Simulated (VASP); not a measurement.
# SiGe2 (Pn-3m) in VASP: single point with PBE

Aim: the single point of SiGe2 with PBE.

Everything below comes from runs of VASP 6.6.1. Logs are shortened: lines on timing, memory, paths and dates and some standing lists are left out, and cuts for length are marked.

## (1) The cell of the first run

The structure is cubic, space group Pn-3m (No. 224). The conventional cell has a = 5.369 Å, b = 5.369 Å, c = 5.369 Å, α = 90.00°, β = 90.00°, γ = 90.00°. Within 3.1 Å of Si (site symmetry -43m) lie 4 Ge at 2.32 Å. Within 3.1 Å of Ge (site symmetry -3m) lie 2 Si at 2.32 Å.

The cell was generated, and may not be a known phase.

## (2) Single point, PBE

INCAR reads:

```
SYSTEM = SiGe2
  PREC = Accurate
  ENCUT = 500
  EDIFF = 1E-6
  ISMEAR = 0
  SIGMA = 0.2
  LREAL = .False.
  LASPH = .True.
  NELM = 120
  ALGO = Normal
  ISIF = 2
  LWAVE = .False.
  LCHARG = .False.
  GGA = PE
  NBANDS = 41
  GGA_COMPAT = .False.
```

KPOINTS reads:

```
Automatic mesh
0
Gamma
  4 4 4
  0 0 0
```

POSCAR reads:

```
SiGe2
1.0
    5.3691752039      0.0000000000      0.0000000000
    0.0000000000      5.3691752039      0.0000000000
    0.0000000000      0.0000000000      5.3691752039
Si Ge
2 4
Direct
    0.0000000000      0.0000000000      0.0000000000
    0.5000000000      0.5000000000      0.5000000000
    0.7500000000      0.7500000000      0.7500000000
    0.2500000000      0.2500000000      0.7500000000
    0.2500000000      0.7500000000      0.2500000000
    0.7500000000      0.2500000000      0.2500000000
```

Potentials or basis: VASP PAW PBE potentials, release 64 (Si, Ge_d).

Launch:

```sh
$ cat potpaw_PBE.64/Si/POTCAR potpaw_PBE.64/Ge_d/POTCAR > POTCAR
$ mpirun -np 1 vasp_std > vasp.out
```

OUTCAR:

```text
SYSTEM = SiGe2
   PREC = Accurate
   ENCUT = 500
   EDIFF = 1E-6
   ISMEAR = 0
   LREAL = .False.
   LASPH = .True.
   NELM = 120
   ISIF = 2
   GGA = PE

 ion  position               nearest neighbor table
   1  0.000  0.000  0.000-   3 2.32   4 2.32   5 2.32   6 2.32
   2  0.500  0.500  0.500-   3 2.32   4 2.32   5 2.32   6 2.32
   3  0.750  0.750  0.750-   1 2.32   2 2.32
   4  0.250  0.250  0.750-   1 2.32   2 2.32
   5  0.250  0.750  0.250-   1 2.32   2 2.32
   6  0.750  0.250  0.250-   1 2.32   2 2.32

  LATTYP: Found a simple cubic cell.
 ALAT       =     5.3691752039

  Lattice vectors:

 A1 = (   5.3691752039,   0.0000000000,   0.0000000000)
 A2 = (   0.0000000000,   5.3691752039,   0.0000000000)
 A3 = (   0.0000000000,   0.0000000000,   5.3691752039)

Analysis of symmetry for initial positions (statically):
=====================================================================
 Subroutine PRICEL returns:
 Original cell was already a primitive cell.

 Routine SETGRP: Setting up the symmetry group for a
 simple cubic supercell.

 Subroutine GETGRP returns: Found 48 space group operations
 (whereof 24 operations were pure point group operations)
 out of a pool of 48 trial point group operations.

The static configuration has the point symmetry T_d .
 The point group associated with its full space group is O_h .

Analysis of symmetry for dynamics (positions and initial velocities):
=====================================================================
 Subroutine PRICEL returns:
 Original cell was already a primitive cell.

 Routine SETGRP: Setting up the symmetry group for a
 simple cubic supercell.

 Subroutine GETGRP returns: Found 48 space group operations
 (whereof 24 operations were pure point group operations)
 out of a pool of 48 trial point group operations.

The dynamic configuration has the point symmetry T_d .
 The point group associated with its full space group is O_h .

 Subroutine INISYM returns: Found 48 space group operations
 (whereof 24 operations are pure point group operations),
 and found     1 'primitive' translations

----------------------------------------------------------------------------------------

                                     Primitive cell

  volume of cell :     154.7828

  direct lattice vectors                    reciprocal lattice vectors
     5.369175204  0.000000000  0.000000000     0.186248346  0.000000000  0.000000000
     0.000000000  5.369175204  0.000000000     0.000000000  0.186248346  0.000000000
     0.000000000  0.000000000  5.369175204     0.000000000  0.000000000  0.186248346

  length of vectors
     5.369175204  5.369175204  5.369175204     0.186248346  0.186248346  0.186248346

  position of ions in fractional coordinates (direct lattice)
     0.000000000  0.000000000  0.000000000
     0.500000000  0.500000000  0.500000000
     0.750000000  0.750000000  0.750000000
     0.250000000  0.250000000  0.750000000
     0.250000000  0.750000000  0.250000000
     0.750000000  0.250000000  0.250000000

  ion indices of the primitive-cell ions
   primitive index   ion index
                 1           1
                 2           2
                 3           3
                 4           4
                 5           5
                 6           6

----------------------------------------------------------------------------------------

 KPOINTS: Automatic mesh

Automatic generation of k-mesh.
 Grid dimensions read from file:
 generate k-points for:    4    4    4

 Generating k-lattice:

  Cartesian coordinates                     Fractional coordinates (reciprocal lattice)
     0.046562086  0.000000000  0.000000000     0.250000000  0.000000000  0.000000000
     0.000000000  0.046562086  0.000000000     0.000000000  0.250000000  0.000000000
     0.000000000  0.000000000  0.046562086     0.000000000  0.000000000  0.250000000

  Length of vectors
     0.046562086  0.046562086  0.046562086

  Shift w.r.t. Gamma in fractional coordinates (k-lattice)
     0.000000000  0.000000000  0.000000000

 Subroutine IBZKPT returns following result:
 ===========================================

 Found     10 irreducible k-points:

 Following reciprocal coordinates:
            Coordinates               Weight
  0.000000  0.000000  0.000000      1.000000
  0.250000  0.000000  0.000000      6.000000
  0.500000  0.000000  0.000000      3.000000
  0.250000  0.250000  0.000000     12.000000
  0.500000  0.250000  0.000000     12.000000
  0.500000  0.500000  0.000000      3.000000
  0.250000  0.250000  0.250000      8.000000
  0.500000  0.250000  0.250000     12.000000
  0.500000  0.500000  0.250000      6.000000
  0.500000  0.500000  0.500000      1.000000
   k-points           NKPTS =     10   k-points in BZ     NKDIM =     10   number of bands    NBANDS=     41
   number of dos      NEDOS =    301   number of ions     NIONS =      6
   total plane-waves  NPLWV =  64000
   dimension x,y,z NGX =    40 NGY =   40 NGZ =   40
   dimension x,y,z NGXF=    80 NGYF=   80 NGZF=   80
   ions per type =               2   4
   NGX,Y,Z   is equivalent  to a cutoff of  12.39, 12.39, 12.39 a.u.
   NGXF,Y,Z  is equivalent  to a cutoff of  24.77, 24.77, 24.77 a.u.
 SYSTEM =  SiGe2
   PREC   = accura    normal or accurate (medium, high low for compatibility)
   ISTART =      0    job   : 0-new  1-cont  2-samecut
   ICHARG =      2    charge: 1-file 2-atom 10-const
   ISPIN  =      1    spin polarized calculation?
   LNONCOLLINEAR =      F non collinear calculations
   LSORBIT =      F    spin-orbit coupling
   LASPH  =      T    aspherical Exc in radial PAW
   ENCUT  =  500.0 eV  36.75 Ry    6.06 a.u.   9.79  9.79  9.79*2*pi/ulx,y,z
   NELM   =    120;   NELMIN=  2; NELMDL= -5     # of ELM steps
   EDIFF  = 0.1E-05   stopping-criterion for ELM
   LREAL  =      F    real-space projection
[... 7 lines left out ...]
   TEBEG  =    0.0;   TEEND  =   0.0 temperature during run
   PSTRESS=    0.0 pullay stress
   NELECT =      64.0000    total number of electrons
   NUPDOWN=      -1.0000    fix difference up-down
   EMIN   =  10.00;   EMAX   =-10.00  energy-range for DOS
   EFERMI =   0.00;   METHOD = LEGACY
   ISMEAR =     0;   SIGMA  =   0.20  broadening in eV -4-tet -1-fermi 0-gaus
   EFERMI_NEDOS =   21; number of points for ismear=-14 and -15
   IALGO  =     38    algorithm
   IMIX   =      4    mixing-type and parameters
     AMIX     =   0.40;   BMIX     =  1.00
     AMIX_MAG =   1.60;   BMIX_MAG =  1.00
  volume/ion in A,a.u.               =      25.80       174.09
  Fermi-wavevector in a.u.,A,eV,Ry     =   1.219628  2.304762 20.238551  1.487492
  Thomas-Fermi vector in A             =   2.354873
   LORBIT       =      0    0 simple, 1 ext, 2 COOP (PROOUT), +10 PAW based schemes
   GGA     = PE    functional components
   LHFCALC =     F    Hartree Fock is set to
   AEXX    =    0.0000 exact exchange contribution
   IVDW    =     0    specifies the selected vdW correction
   LEPSILON=     F    determine dielectric tensor
   LRPA    =     F    only Hartree local field effects (RPA)
 non-spin polarized calculation
 Gauss-broadening in eV      SIGMA  =   0.20
  energy-cutoff  :      500.00
  volume of cell :      154.78
 maximum number of plane-waves:      3952
 NGX is ok and might be reduce to    40

 number of electron      63.9999864 magnetization

 Free energy of the ion-electron system (eV)
  ---------------------------------------------------
  ext. energy  EPLUGINS =         0.00000000
  ---------------------------------------------------
  free energy    TOTEN  =       -23.33696430 eV

  energy without entropy =      -23.21246080  energy(sigma->0) =      -23.27471255

 E-fermi :   3.8441     XC(G=0):  -9.1972

 val. band max:        3.8377314862   @ k =   0.2500   0.0000   0.0000
 cond. band min:       3.8737331113   @ k =   0.5000   0.2500   0.0000
 fundamental gap:      0.0360016251
 Fermi energy:         3.8441383527

 k-point     1 :       0.0000    0.0000    0.0000
  band No.  band energies     occupation
      1     -21.0661      2.00000
      2     -21.0661      2.00000
      3     -21.0632      2.00000
      4     -21.0632      2.00000
      5     -21.0632      2.00000
      6     -21.0563      2.00000
[... 33 lines left out ...]
     40       6.1016      0.00000
     41       8.3354      0.00000

 k-point     2 :       0.2500    0.0000    0.0000
  band No.  band energies     occupation
      1     -21.0656      2.00000
      2     -21.0645      2.00000
      3     -21.0635      2.00000
      4     -21.0623      2.00000
      5     -21.0623      2.00000
      6     -21.0569      2.00000
[... 33 lines left out ...]
     40       7.1971      0.00000
     41       8.7175      0.00000

 k-point     3 :       0.5000    0.0000    0.0000
  band No.  band energies     occupation
      1     -21.0645      2.00000
      2     -21.0645      2.00000
      3     -21.0609      2.00000
      4     -21.0609      2.00000
      5     -21.0607      2.00000
      6     -21.0607      2.00000
[... 33 lines left out ...]
     40       8.7849      0.00000
     41       9.6244      0.00000

 k-point     4 :       0.2500    0.2500    0.0000
  band No.  band energies     occupation
      1     -21.0645      2.00000
      2     -21.0642      2.00000
      3     -21.0626      2.00000
      4     -21.0626      2.00000
      5     -21.0612      2.00000
      6     -21.0580      2.00000
[... 33 lines left out ...]
     40       7.3563      0.00000
     41       9.1815      0.00000

 k-point     5 :       0.5000    0.2500    0.0000
  band No.  band energies     occupation
      1     -21.0635      2.00000
      2     -21.0635      2.00000
      3     -21.0620      2.00000
      4     -21.0620      2.00000
      5     -21.0595      2.00000
      6     -21.0595      2.00000
[... 33 lines left out ...]
     40       8.4224      0.00000
     41       9.2151      0.00000

 k-point     6 :       0.5000    0.5000    0.0000
  band No.  band energies     occupation
      1     -21.0630      2.00000
      2     -21.0630      2.00000
      3     -21.0615      2.00000
      4     -21.0615      2.00000
      5     -21.0598      2.00000
      6     -21.0598      2.00000
[... 33 lines left out ...]
     40       7.6597      0.00000
     41      10.0491      0.00000

 k-point     7 :       0.2500    0.2500    0.2500
  band No.  band energies     occupation
      1     -21.0642      2.00000
      2     -21.0642      2.00000
      3     -21.0620      2.00000
      4     -21.0614      2.00000
      5     -21.0614      2.00000
      6     -21.0595      2.00000
[... 33 lines left out ...]
     40       7.5154      0.00000
     41       8.8590      0.00000

 k-point     8 :       0.5000    0.2500    0.2500
  band No.  band energies     occupation
      1     -21.0639      2.00000
      2     -21.0630      2.00000
      3     -21.0621      2.00000
      4     -21.0616      2.00000
      5     -21.0611      2.00000
      6     -21.0596      2.00000
[... 33 lines left out ...]
     40       8.2538      0.00000
     41       9.2976      0.00000

 k-point     9 :       0.5000    0.5000    0.2500
  band No.  band energies     occupation
      1     -21.0634      2.00000
      2     -21.0634      2.00000
      3     -21.0625      2.00000
      4     -21.0613      2.00000
      5     -21.0613      2.00000
      6     -21.0604      2.00000
[... 33 lines left out ...]
     40       7.0770      0.00000
     41       9.3743      0.00000

 k-point    10 :       0.5000    0.5000    0.5000
  band No.  band energies     occupation
      1     -21.0636      2.00000
      2     -21.0636      2.00000
      3     -21.0636      2.00000
      4     -21.0610      2.00000
      5     -21.0610      2.00000
      6     -21.0610      2.00000
[... 33 lines left out ...]
     40       6.4876      0.00000
     41      10.0229      0.00000

------------------------ aborting loop because EDIFF is reached ----------------------------------------

  FORCE on cell =-STRESS in cart. coord.  units (eV):
  Direction    XX          YY          ZZ          XY          YZ          ZX
  --------------------------------------------------------------------------------------
  -------------------------------------------------------------------------------------
  Total       -0.0126341     -0.0126341     -0.0126341      0.0000000     -0.0000000      0.0000000
  in kB       -0.1307775     -0.1307775     -0.1307775      0.0000000     -0.0000000      0.0000000
  external PRESSURE =      -0.1307775 kB  Pullay stress =       0.0000000 kB

 VOLUME and BASIS-vectors are now :
 -----------------------------------------------------------------------------
  energy-cutoff  :      500.00
  volume of cell :      154.78
      direct lattice vectors                 reciprocal lattice vectors
     5.369175204  0.000000000  0.000000000     0.186248346  0.000000000  0.000000000
     0.000000000  5.369175204  0.000000000     0.000000000  0.186248346  0.000000000
     0.000000000  0.000000000  5.369175204     0.000000000  0.000000000  0.186248346

 POSITION                                       TOTAL-FORCE (eV/Angst)
 -----------------------------------------------------------------------------------
      0.00000      0.00000      0.00000        -0.000000      0.000000     -0.000000
      2.68459      2.68459      2.68459        -0.000000      0.000000     -0.000000
      4.02688      4.02688      4.02688         0.000000      0.000000      0.000000
      1.34229      1.34229      4.02688        -0.000000     -0.000000     -0.000000
      1.34229      4.02688      1.34229         0.000000     -0.000000      0.000000
      4.02688      1.34229      1.34229         0.000000      0.000000     -0.000000
 -----------------------------------------------------------------------------------
    total drift:                                0.000000      0.000000      0.000000

  FREE ENERGIE OF THE ION-ELECTRON SYSTEM (eV)
  ---------------------------------------------------
  free  energy   TOTEN  =       -23.3369643006 eV

  energy  without entropy=      -23.2124608045  energy(sigma->0) =      -23.27471255
```

Wall time 32 s (1 thread of Intel Xeon 8481C, shared host); peak memory 0.25 GiB.

What came out:

```
Free energy            : -23.3370 eV
Pressure               : 0.0 GPa
Band gap on the k mesh : zero (bands 32 and 33 overlap by 1.03 eV)
```

Levels at points of the mesh, in eV from the Fermi level:
```csv
k point,band 28,band 29,band 30,band 31,band 32,band 33,band 34,band 35,band 36,band 37
"(0.00, 0.00, 0.00)",-3.50,-2.57,-2.57,-1.91,1.01,1.01,1.01,1.40,1.40,1.40
"(0.50, 0.00, 0.00)",-3.71,-1.37,-1.37,-0.54,-0.54,0.25,0.25,0.67,0.67,1.31
"(0.50, 0.50, 0.00)",-3.51,-1.93,-1.93,-1.79,-1.79,1.17,1.17,2.00,2.00,2.53
"(0.50, 0.50, 0.50)",-4.77,-0.55,-0.55,-0.55,-0.45,1.76,1.76,2.36,2.36,2.36
```

The gap in the log of VASP goes by the Fermi energy; the results here count the filled bands.